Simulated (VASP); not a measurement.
Crystal: Be3Te.

```
CELL_PARAMETERS angstrom
3.24808 0.00000 0.00000
-1.62404 2.81292 0.00000
0.00000 0.00000 5.90260
ATOMIC_POSITIONS crystal
Be 0.66667 0.33333 0.24908
Be 0.66667 0.33333 0.75092
Be 0.66667 0.33333 0.00000
Te 0.33333 0.66667 0.00000
```

The cell was generated, and may not be a known phase.

```yaml
Program: VASP 6.6.1
Task: relaxation of cell and atoms
Functional: PBE
Potentials_or_basis: VASP PAW PBE potentials, release 64 (Be, Te)
Cutoff: 600 eV
k_mesh: 7 × 7 × 4
Occupations: gaussian, width 0.2 eV
Spin: no spin polarisation
```

At the start: pressure 75.9 GPa; volume 13.48 Å³/atom.

Problem. How do energy, volume and symmetry change on relaxing?

Solution. Over 10 steps the energy falls by 2488.0 meV/atom and the volume is 22.50 Å³/atom (+66.9 %); space group P-6m2 (No. 187, to 0.1 Å) before and after.

The path:
```
step  energy change (eV)  largest force (eV/Å)  pressure (GPa)  volume (Å³)
   1              0.0000               11.7302           75.86        53.93
   2             -8.6479                0.0492           -5.49       120.66
   3             -9.1428                0.9070           -0.13        92.32
   4             -9.1654                0.6967           -1.68        96.75
   5             -9.1649                0.7512           -1.28        95.48
   6             -9.7081                0.5884           -1.97        94.26
   7             -9.9360                0.0694           -1.35        92.75
   8             -9.9385                0.0341           -1.16        92.53
   9             -9.9384                0.0052           -1.23        92.61
  10             -9.9519                0.0045           -0.40        90.01
```

Final structure:
```yaml
crystal:
  lattice:
    - [4.08339, 0.00000, 0.00000]
    - [-2.04170, 3.53632, 0.00000]
    - [0.00000, 0.00000, 6.23322]
  atoms:
    - { symbol: Be, position: [0.66667, 0.33333, 0.33428] }
    - { symbol: Be, position: [0.66667, 0.33333, 0.66572] }
    - { symbol: Be, position: [0.66667, 0.33333, 0.00000] }
    - { symbol: Te, position: [0.33333, 0.66667, 0.00000] }
```

Caveat: the volume moved by over 15 % at a fixed basis, so the end points are rough.

The PBE cell relaxation behind this (4 atoms in its input) took 2.6 min on one MPI rank of Intel Xeon 8481C. Command: `mpirun -np 1 vasp_std > vasp.out`. The host was shared with other jobs, which can slow a run.
